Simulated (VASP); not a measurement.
# Cu3N (Pm-3m) in VASP: a series of runs

Cu3N is run at these levels: PBE, RPBE+D3(BJ), RPBE+D4; tasks: single point, relaxation of cell and atoms.

Program: VASP 6.6.1. These are calculated values, not measurements. Logs are shortened: lines on timing, memory, paths and dates and some standing lists are left out, and cuts for length are marked.

## Step 1: The cell of the first run

The structure is cubic, space group Pm-3m (No. 221). The conventional cell has a = 3.804 Å, b = 3.804 Å, c = 3.804 Å, α = 90.00°, β = 90.00°, γ = 90.00°. Within 2.5 Å of Cu (site symmetry 4/mmm) lie 2 N at 1.90 Å. N (site symmetry m-3m) has 6 Cu at 1.90 Å within 2.5 Å.

## Step 2: Single point, PBE

Contents of INCAR:

```
SYSTEM = Cu3N
  ALGO = Normal
  EDIFF = 1E-6
  ENCUT = 600
  GGA = PE
  GGA_COMPAT = .FALSE.
  ISIF = 2
  ISMEAR = -1
  LASPH = .TRUE.
  LCHARG = .TRUE.
  LELF = .TRUE.
  LREAL = .FALSE.
  LVHAR = .TRUE.
  LWAVE = .FALSE.
  NBANDS = 27
  NELM = 120
  PREC = Accurate
  SIGMA = 0.05
```

Contents of KPOINTS:

```
k-points
0
G
  5 5 5
  0 0 0
```

Contents of POSCAR:

```
Cu3N
1.0
    3.8041276624      0.0000000000      0.0000000000
    0.0000000000      3.8041276624      0.0000000000
    0.0000000000      0.0000000000      3.8041276624
Cu N
3 1
Direct
    0.0000000000      0.0000000000      0.5000000000
    0.0000000000      0.5000000000      0.0000000000
    0.5000000000      0.0000000000      0.0000000000
    0.0000000000      0.0000000000      0.0000000000
```

Potentials or basis: VASP PAW PBE potentials, release 64 (Cu, N).

Launch:

```sh
cat potpaw_PBE.64/Cu/POTCAR potpaw_PBE.64/N/POTCAR > POTCAR
mpirun -np 1 vasp_std > vasp.out
```

OUTCAR:

```text
SYSTEM = Cu3N
   EDIFF = 1E-6
   ENCUT = 600
   GGA = PE
   ISIF = 2
   ISMEAR = -1
   LASPH = .TRUE.
   LREAL = .FALSE.
   NELM = 120
   PREC = Accurate

 ion  position               nearest neighbor table
   1  0.000  0.000  0.500-   4 1.90   4 1.90   2 2.69   2 2.69   3 2.69   3 2.69   2 2.69   2 2.69
                             3 2.69   3 2.69
   2  0.000  0.500  0.000-   4 1.90   4 1.90   1 2.69   1 2.69   1 2.69   3 2.69   3 2.69   1 2.69
                             3 2.69   3 2.69
   3  0.500  0.000  0.000-   4 1.90   4 1.90   1 2.69   1 2.69   2 2.69   1 2.69   2 2.69   2 2.69
                             1 2.69   2 2.69
   4  0.000  0.000  0.000-   1 1.90   2 1.90   3 1.90   1 1.90   2 1.90   3 1.90

  LATTYP: Found a simple cubic cell.
 ALAT       =     3.8041276624

  Lattice vectors:

 A1 = (   3.8041276624,   0.0000000000,   0.0000000000)
 A2 = (   0.0000000000,   3.8041276624,   0.0000000000)
 A3 = (   0.0000000000,   0.0000000000,   3.8041276624)

Analysis of symmetry for initial positions (statically):
=====================================================================
 Subroutine PRICEL returns:
 Original cell was already a primitive cell.

 Routine SETGRP: Setting up the symmetry group for a
 simple cubic supercell.

 Subroutine GETGRP returns: Found 48 space group operations
 (whereof 48 operations were pure point group operations)
 out of a pool of 48 trial point group operations.

The static configuration has the point symmetry O_h .

Analysis of symmetry for dynamics (positions and initial velocities):
=====================================================================
 Subroutine PRICEL returns:
 Original cell was already a primitive cell.

 Routine SETGRP: Setting up the symmetry group for a
 simple cubic supercell.

 Subroutine GETGRP returns: Found 48 space group operations
 (whereof 48 operations were pure point group operations)
 out of a pool of 48 trial point group operations.

The dynamic configuration has the point symmetry O_h .

 Subroutine INISYM returns: Found 48 space group operations
 (whereof 48 operations are pure point group operations),
 and found     1 'primitive' translations

----------------------------------------------------------------------------------------

                                     Primitive cell

  volume of cell :      55.0510

[... 74 lines left out ...]
   LASPH  =      T    aspherical Exc in radial PAW
   ENCUT  =  600.0 eV  44.10 Ry    6.64 a.u.   7.60  7.60  7.60*2*pi/ulx,y,z
   NELM   =    120;   NELMIN=  2; NELMDL= -5     # of ELM steps
   EDIFF  = 0.1E-05   stopping-criterion for ELM
   LREAL  =      F    real-space projection
   EDIFFG = 0.1E-04   stopping-criterion for IOM
   NSW    =      0    number of steps for IOM
   IBRION =     -1    ionic relax: 0-MD 1-quasi-New 2-CG
   NFREE  =      0    steps in history (QN), initial steepest desc. (CG)
   ISIF   =      2    stress and relaxation
   ISYM   =      2    0-nonsym 1-usesym 2-fastsym
   POTIM  = 0.5000    time-step for ionic-motion
   TEBEG  =    0.0;   TEEND  =   0.0 temperature during run
   PSTRESS=    0.0 pullay stress
   NELECT =      38.0000    total number of electrons
   NUPDOWN=      -1.0000    fix difference up-down
   EMIN   =  10.00;   EMAX   =-10.00  energy-range for DOS
   EFERMI =   0.00;   METHOD = LEGACY
   ISMEAR =    -1;   SIGMA  =   0.05  broadening in eV -4-tet -1-fermi 0-gaus
   EFERMI_NEDOS =   21; number of points for ismear=-14 and -15
   IALGO  =     38    algorithm
   IMIX   =      4    mixing-type and parameters
     AMIX     =   0.40;   BMIX     =  1.00
     AMIX_MAG =   1.60;   BMIX_MAG =  1.00
  volume/ion in A,a.u.               =      13.76        92.88
  Fermi-wavevector in a.u.,A,eV,Ry     =   1.446819  2.734092 28.480885  2.093286
  Thomas-Fermi vector in A             =   2.564844
   LORBIT       =      0    0 simple, 1 ext, 2 COOP (PROOUT), +10 PAW based schemes
   GGA     = PE    functional components
   LHFCALC =     F    Hartree Fock is set to
   AEXX    =    0.0000 exact exchange contribution
   IVDW    =     0    specifies the selected vdW correction
   LEPSILON=     F    determine dielectric tensor
   LRPA    =     F    only Hartree local field effects (RPA)
 non-spin polarized calculation
  energy-cutoff  :      600.00
  volume of cell :       55.05
 maximum number of plane-waves:      1861
 NGX is ok and might be reduce to    30
   NGX = 15   NGY = 15   NGZ = 15

 number of electron      37.9999961 magnetization

 Free energy of the ion-electron system (eV)
  ---------------------------------------------------
  ext. energy  EPLUGINS =         0.00000000
  ---------------------------------------------------
  free energy    TOTEN  =       -18.39690129 eV

  energy without entropy =      -18.39690110  energy(sigma->0) =      -18.39690120

 E-fermi :   5.3633     XC(G=0): -10.8337

 val. band max:        4.6259370499   @ k =   0.4000   0.4000   0.4000
 cond. band min:       6.0079483500   @ k =   0.0000   0.0000   0.0000
 fundamental gap:      1.3820113001
 Fermi energy:         5.3633067694

 k-point     1 :       0.0000    0.0000    0.0000
  band No.  band energies     occupation
      1     -11.9051      2.00000
      2      -0.2890      2.00000
      3       0.1830      2.00000
      4       0.1830      2.00000
      5       0.1830      2.00000
      6       1.0916      2.00000
[... 289 lines left out ...]
     26      12.7695      0.00000
     27      17.0723      0.00000

------------------------ aborting loop because EDIFF is reached ----------------------------------------

  FORCE on cell =-STRESS in cart. coord.  units (eV):
  Direction    XX          YY          ZZ          XY          YZ          ZX
  --------------------------------------------------------------------------------------
  -------------------------------------------------------------------------------------
  Total        0.9618508      0.9618508      0.9618508     -0.0000000      0.0000000     -0.0000000
  in kB       27.9932334     27.9932334     27.9932334     -0.0000000      0.0000000     -0.0000000
  external PRESSURE =      27.9932334 kB  Pullay stress =       0.0000000 kB

 VOLUME and BASIS-vectors are now :
 -----------------------------------------------------------------------------
  energy-cutoff  :      600.00
  volume of cell :       55.05
      direct lattice vectors                 reciprocal lattice vectors
     3.804127662  0.000000000  0.000000000     0.262872356  0.000000000  0.000000000
     0.000000000  3.804127662  0.000000000     0.000000000  0.262872356  0.000000000
     0.000000000  0.000000000  3.804127662     0.000000000  0.000000000  0.262872356

 POSITION                                       TOTAL-FORCE (eV/Angst)
 -----------------------------------------------------------------------------------
      0.00000      0.00000      1.90206         0.000000      0.000000      0.000000
      0.00000      1.90206      0.00000         0.000000      0.000000      0.000000
      1.90206      0.00000      0.00000         0.000000      0.000000      0.000000
      0.00000      0.00000      0.00000         0.000000      0.000000      0.000000
 -----------------------------------------------------------------------------------
    total drift:                                0.000000      0.000000      0.000000

  FREE ENERGIE OF THE ION-ELECTRON SYSTEM (eV)
  ---------------------------------------------------
  free  energy   TOTEN  =       -18.3969012863 eV

  energy  without entropy=      -18.3969011038  energy(sigma->0) =      -18.39690120
```

stdout:

```text
POSCAR found type information on POSCAR CuN
 POSCAR found :  2 types and       4 ions
 scaLAPACK will be used
 LDA part: xc-table for (Slater+PW92), standard interpolation
 POSCAR, INCAR and KPOINTS ok, starting setup
 FFT: planning ... GRIDC
 FFT: planning ... GRID_SOFT
 FFT: planning ... GRID
 WAVECAR not read
 entering main loop
```

Run time: 36 s. Hardware: 1 thread of Intel Xeon 8259CL, shared host; peak memory 0.17 GiB.

What came out:

| Quantity | Value |
| --- | --- |
| Free energy | -18.3969 eV |
| Pressure | 2.8 GPa |
| Band gap on the k mesh | 1.38 eV (least direct gap 1.80 eV) |

Levels at points of the mesh, in eV from the valence-band top:
```csv
k point,band 15,band 16,band 17,band 18,band 19,band 20,band 21,band 22,band 23,band 24
"(0.00, 0.00, 0.00)",-2.01,-1.48,-1.48,-1.48,-1.43,1.38,5.69,5.69,6.99,6.99
```

Caveat: an odd mesh through Γ misses points on the zone boundary, where band edges can lie.

(Part 1 of 3 ends here.)
